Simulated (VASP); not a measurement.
# Mo (Im-3m) in VASP: further runs

Runs on Mo. Level: LDA. Tasks: single point.

Everything below comes from runs of VASP 6.6.1. Logs are shortened: lines on timing, memory, paths and dates and some standing lists are left out, and cuts for length are marked.

### 1 The cell of the first run

It takes space group Im-3m (No. 229, cubic). Conventional cell: a = 3.077 Å, b = 3.077 Å, c = 3.077 Å, α = 90.00°, β = 90.00°, γ = 90.00°. Within 3.5 Å of Mo (site symmetry m-3m) lie 14 Mo at 2.67 to 3.08 Å.

### 2 Single point, LDA (14.57 Å³/atom)

The input, INCAR:

```
SYSTEM = Mo
PREC = Accurate ; ENCUT = 500
EDIFF = 1E-6 ; ISMEAR = 0
SIGMA = 0.05 ; LREAL = .False.
LASPH = .True. ; NELM = 120
ALGO = Normal ; ISIF = 2
LWAVE = .False. ; LCHARG = .True.
LELF = .True. ; LVHAR = .True.
NBANDS = 13 ; GGA_COMPAT = .False.
```

The input, KPOINTS:

```
regular mesh
0
Gamma
  18 18 18
  0 0 0
```

The input, POSCAR:

```
Mo
1.0
   -1.5387156691      1.5387156691      1.5387156691
    1.5387156691     -1.5387156691      1.5387156691
    1.5387156691      1.5387156691     -1.5387156691
Mo
1
Direct
    0.0000000000      0.0000000000      0.0000000000
```

Potentials or basis: VASP PAW LDA potentials, release 64 (Mo_sv).

Run with:

```sh
cat potpaw_LDA.64/Mo_sv/POTCAR > POTCAR
mpirun -np 1 vasp_std > vasp.out
```

OUTCAR:

```text
SYSTEM = Mo
   PREC = Accurate
   ENCUT = 500
   EDIFF = 1E-6
   ISMEAR = 0
   LREAL = .False.
   LASPH = .True.
   NELM = 120
   ISIF = 2

 ion  position               nearest neighbor table
   1  0.000  0.000  0.000-

  LATTYP: Found a body centered cubic cell.
 ALAT       =     3.0774313382

  Lattice vectors:

 A1 = (  -1.5387156691,   1.5387156691,   1.5387156691)
 A2 = (   1.5387156691,  -1.5387156691,   1.5387156691)
 A3 = (   1.5387156691,   1.5387156691,  -1.5387156691)

Analysis of symmetry for initial positions (statically):
=====================================================================
 Subroutine PRICEL returns:
 Original cell was already a primitive cell.

 Routine SETGRP: Setting up the symmetry group for a
 body centered cubic supercell.

 Subroutine GETGRP returns: Found 48 space group operations
 (whereof 48 operations were pure point group operations)
 out of a pool of 48 trial point group operations.

The static configuration has the point symmetry O_h .

Analysis of symmetry for dynamics (positions and initial velocities):
=====================================================================
 Subroutine PRICEL returns:
 Original cell was already a primitive cell.

 Routine SETGRP: Setting up the symmetry group for a
 body centered cubic supercell.

 Subroutine GETGRP returns: Found 48 space group operations
 (whereof 48 operations were pure point group operations)
 out of a pool of 48 trial point group operations.

The dynamic configuration has the point symmetry O_h .

 Subroutine INISYM returns: Found 48 space group operations
 (whereof 48 operations are pure point group operations),
 and found     1 'primitive' translations

----------------------------------------------------------------------------------------

                                     Primitive cell

  volume of cell :      14.5725

  direct lattice vectors                    reciprocal lattice vectors
    -1.538715669  1.538715669  1.538715669     0.000000000  0.324946324  0.324946324
     1.538715669 -1.538715669  1.538715669     0.324946324  0.000000000  0.324946324
     1.538715669  1.538715669 -1.538715669     0.324946324  0.324946324  0.000000000

  length of vectors
     2.665133717  2.665133717  2.665133717     0.459543498  0.459543498  0.459543498

[... 77 lines left out ...]
   NELM   =    120;   NELMIN=  2; NELMDL= -5     # of ELM steps
   EDIFF  = 0.1E-05   stopping-criterion for ELM
   LREAL  =      F    real-space projection
[... 7 lines left out ...]
   TEBEG  =    0.0;   TEEND  =   0.0 temperature during run
   PSTRESS=    0.0 pullay stress
   NELECT =      14.0000    total number of electrons
   NUPDOWN=      -1.0000    fix difference up-down
   EMIN   =  10.00;   EMAX   =-10.00  energy-range for DOS
   EFERMI =   0.00;   METHOD = LEGACY
   ISMEAR =     0;   SIGMA  =   0.05  broadening in eV -4-tet -1-fermi 0-gaus
   EFERMI_NEDOS =   21; number of points for ismear=-14 and -15
   IALGO  =     38    algorithm
   IMIX   =      4    mixing-type and parameters
     AMIX     =   0.40;   BMIX     =  1.00
     AMIX_MAG =   1.60;   BMIX_MAG =  1.00
  volume/ion in A,a.u.               =      14.57        98.34
  Fermi-wavevector in a.u.,A,eV,Ry     =   1.615372  3.052610 35.503392  2.609426
  Thomas-Fermi vector in A             =   2.710130
   LORBIT       =      0    0 simple, 1 ext, 2 COOP (PROOUT), +10 PAW based schemes
   GGA     = CA    functional components
   LHFCALC =     F    Hartree Fock is set to
   AEXX    =    0.0000 exact exchange contribution
   IVDW    =     0    specifies the selected vdW correction
   LEPSILON=     F    determine dielectric tensor
   LRPA    =     F    only Hartree local field effects (RPA)
 non-spin polarized calculation
 Gauss-broadening in eV      SIGMA  =   0.05
  energy-cutoff  :      500.00
  volume of cell :       14.57
 maximum number of plane-waves:       382
   NGX =  9   NGY =  9   NGZ =  9

 number of electron      13.9999997 magnetization

 Free energy of the ion-electron system (eV)
  ---------------------------------------------------
  ext. energy  EPLUGINS =         0.00000000
  ---------------------------------------------------
  free energy    TOTEN  =       -12.10998334 eV

  energy without entropy =      -12.10969663  energy(sigma->0) =      -12.10983999

 E-fermi :  13.6711     XC(G=0): -14.0000

 val. band max:       13.6516707902   @ k =  -0.3889   0.4444   0.2778
 cond. band min:      13.7145125411   @ k =  -0.3333   0.3889   0.2778
 fundamental gap:      0.0628417509
 Fermi energy:        13.6710997771

 k-point     1 :       0.0000    0.0000    0.0000
  band No.  band energies     occupation
      1     -47.3296      2.00000
      2     -20.5851      2.00000
      3     -20.5851      2.00000
      4     -20.5851      2.00000
      5       6.1969      2.00000
      6      12.1156      2.00000
      7      12.1156      2.00000
      8      12.1156      2.00000
      9      15.3881      0.00000
     10      15.3881      0.00000
     11      28.5524      0.00000
     12      28.5524      0.00000
     13      28.5524      0.00000
[... 354 lines left out ...]
  band No.  band energies     occupation
      1     -46.9706      2.00000
      2     -22.2438      2.00000
      3     -21.1937      2.00000
      4     -20.6804      2.00000
      5       8.3229      2.00000
      6      10.0556      2.00000
      7      13.7823      0.00165
      8      15.3278      0.00000
      9      16.6171      0.00000
     10      19.6127      0.00000
     11      26.2339      0.00000
     12      26.8442      0.00000
     13      31.5396      0.00000

 [... further k-points ...]

------------------------ aborting loop because EDIFF is reached ----------------------------------------

  FORCE on cell =-STRESS in cart. coord.  units (eV):
  Direction    XX          YY          ZZ          XY          YZ          ZX
  --------------------------------------------------------------------------------------
  -------------------------------------------------------------------------------------
  Total        1.0715729      1.0715729      1.0715729      0.0000000     -0.0000000      0.0000000
  in kB      117.8140763    117.8140763    117.8140763      0.0000000     -0.0000000      0.0000000
  external PRESSURE =     117.8140763 kB  Pullay stress =       0.0000000 kB

 VOLUME and BASIS-vectors are now :
 -----------------------------------------------------------------------------
  energy-cutoff  :      500.00
  volume of cell :       14.57
      direct lattice vectors                 reciprocal lattice vectors
    -1.538715669  1.538715669  1.538715669     0.000000000  0.324946324  0.324946324
     1.538715669 -1.538715669  1.538715669     0.324946324  0.000000000  0.324946324
     1.538715669  1.538715669 -1.538715669     0.324946324  0.324946324  0.000000000

 POSITION                                       TOTAL-FORCE (eV/Angst)
 -----------------------------------------------------------------------------------
      0.00000      0.00000      0.00000        -0.000000     -0.000000      0.000000
 -----------------------------------------------------------------------------------
    total drift:                                0.000000     -0.000000      0.000000

  FREE ENERGIE OF THE ION-ELECTRON SYSTEM (eV)
  ---------------------------------------------------
  free  energy   TOTEN  =       -12.1099833442 eV

  energy  without entropy=      -12.1096966267  energy(sigma->0) =      -12.10983999
```

OSZICAR:

```text
N       E                     dE             d eps       ncg     rms          rms(c)
DAV:   1     0.931450166566E+02    0.93145E+02   -0.77827E+03  5083   0.109E+03
DAV:   2    -0.116195522507E+02   -0.10476E+03   -0.10080E+03  5590   0.316E+02
DAV:   3    -0.127859685694E+02   -0.11664E+01   -0.11630E+01  5720   0.345E+01
DAV:   4    -0.127888336135E+02   -0.28650E-02   -0.28650E-02  5565   0.200E+00
DAV:   5    -0.127888525458E+02   -0.18932E-04   -0.18932E-04  5825   0.147E-01    0.183E+01
DAV:   6    -0.122101803385E+02    0.57867E+00   -0.65311E-01  5205   0.104E+01    0.521E+00
DAV:   7    -0.121166991358E+02    0.93481E-01   -0.13599E-01  5570   0.444E+00    0.852E-01
DAV:   8    -0.121099884864E+02    0.67106E-02   -0.46213E-03  5255   0.866E-01    0.209E-01
DAV:   9    -0.121099723288E+02    0.16158E-04   -0.12239E-04  5868   0.134E-01    0.825E-02
DAV:  10    -0.121099833631E+02   -0.11034E-04   -0.87335E-06  5400   0.360E-02    0.200E-03
DAV:  11    -0.121099833442E+02    0.18933E-07   -0.14834E-07  2795   0.520E-03
   1 F= -.12109983E+02 E0= -.12109840E+02  d E =-.286717E-03
```

It took 44 s on 1 thread of Intel Xeon 8259CL, shared host; peak memory 0.14 GiB.

What came out:

```yaml
Free_energy: -12.1100 eV
Pressure: 11.8 GPa
Band_gap_on_the_k_mesh: zero (bands 7 and 8 overlap by 5.94 eV)
```

Caveat: the cell stands under pressure.

### 3 Single point, LDA (15.06 Å³/atom)

This run uses another cell than the first one, of 15.06 Å³/atom.

The input, INCAR:

```
  PREC = Accurate
  ENCUT = 500
  EDIFF = 1E-6
  ISMEAR = 0
  SIGMA = 0.05
  LREAL = F
  LASPH = T
  NELM = 120
  ALGO = Normal
  ISIF = 2
  LWAVE = F
  LCHARG = F
  GGA = CA
  NBANDS = 13
  GGA_COMPAT = F
```

The input, KPOINTS:

```
regular mesh
0
Gamma
  18 18 18
```

The input, POSCAR:

```
Mo
1.0
   -1.5555415197      1.5555415197      1.5555415197
    1.5555415197     -1.5555415197      1.5555415197
    1.5555415197      1.5555415197     -1.5555415197
Mo
1
Direct
    0.0000000000      0.0000000000      0.0000000000
```

Potentials or basis: VASP PAW LDA potentials, release 64 (Mo_sv).

Run with:

```sh
cat potpaw_LDA.64/Mo_sv/POTCAR > POTCAR
mpirun -np 1 vasp_std > vasp.out
```

It took 46 s on 1 thread of Intel Xeon 8259CL, shared host; peak memory 0.14 GiB.

It converged, with:

```yaml
Free_energy: -12.1295 eV
Pressure: 1.3 GPa
Band_gap_on_the_k_mesh: zero (bands 7 and 8 overlap by 5.68 eV)
```

Levels at points of the mesh, in eV from the Fermi level:
```csv
k point,band 4,band 5,band 6,band 7,band 8,band 9,band 10,band 11
"(0.00, 0.00, 0.00)",-34.33,-7.38,-1.48,-1.48,-1.48,1.66,1.66,14.84
"(0.50, 0.00, 0.00)",-34.34,-5.60,-3.63,1.72,1.79,2.37,5.01,12.00
"(0.50, 0.50, 0.50)",-35.42,-5.80,-5.80,4.19,4.19,4.19,9.31,9.31
```

### 4 Single point, LDA

This run uses another cell than the first one, of 15.06 Å³/atom.

The input, INCAR:

```
SYSTEM = Mo
PREC = Accurate
ENCUT = 500
EDIFF = 1E-6
ISMEAR = 0
SIGMA = 0.05
LREAL = .FALSE.
LASPH = .TRUE.
NELM = 120
ALGO = Normal
ISIF = 2
LWAVE = .FALSE.
LCHARG = .FALSE.
NBANDS = 13
GGA_COMPAT = .FALSE.
```

The input, KPOINTS:

```
Automatic mesh
0
G
  18 18 18
  0 0 0
```

POSCAR is that of step 3.

Run with:

```sh
cat potpaw_LDA.64/Mo_sv/POTCAR > POTCAR
mpirun -np 1 vasp_std > vasp.out
```

Run time: 42 s. Hardware: 1 thread of Intel Xeon 8259CL, shared host; peak memory 0.15 GiB.

The run converged. Its results:

```yaml
Free_energy: -12.1295 eV
Pressure: 1.3 GPa
Band_gap_on_the_k_mesh: zero (bands 7 and 8 overlap by 5.68 eV)
```

Levels at points of the mesh, in eV from the Fermi level:
| k point | band 3 | band 4 | band 5 | band 6 | band 7 | band 8 | band 9 | band 10 | band 11 | band 12 |
| --- | --- | --- | --- | --- | --- | --- | --- | --- | --- | --- |
| (0.00, 0.00, 0.00) | -34.33 | -34.33 | -7.38 | -1.48 | -1.48 | -1.48 | 1.66 | 1.66 | 14.84 | 14.84 |
| (0.50, 0.00, 0.00) | -34.83 | -34.34 | -5.60 | -3.63 | 1.72 | 1.79 | 2.37 | 5.01 | 12.00 | 12.19 |
| (0.50, 0.50, 0.50) | -35.42 | -35.42 | -5.80 | -5.80 | 4.19 | 4.19 | 4.19 | 9.31 | 9.31 | 9.31 |

The gap in the log of VASP goes by the Fermi energy; the results here count the filled bands.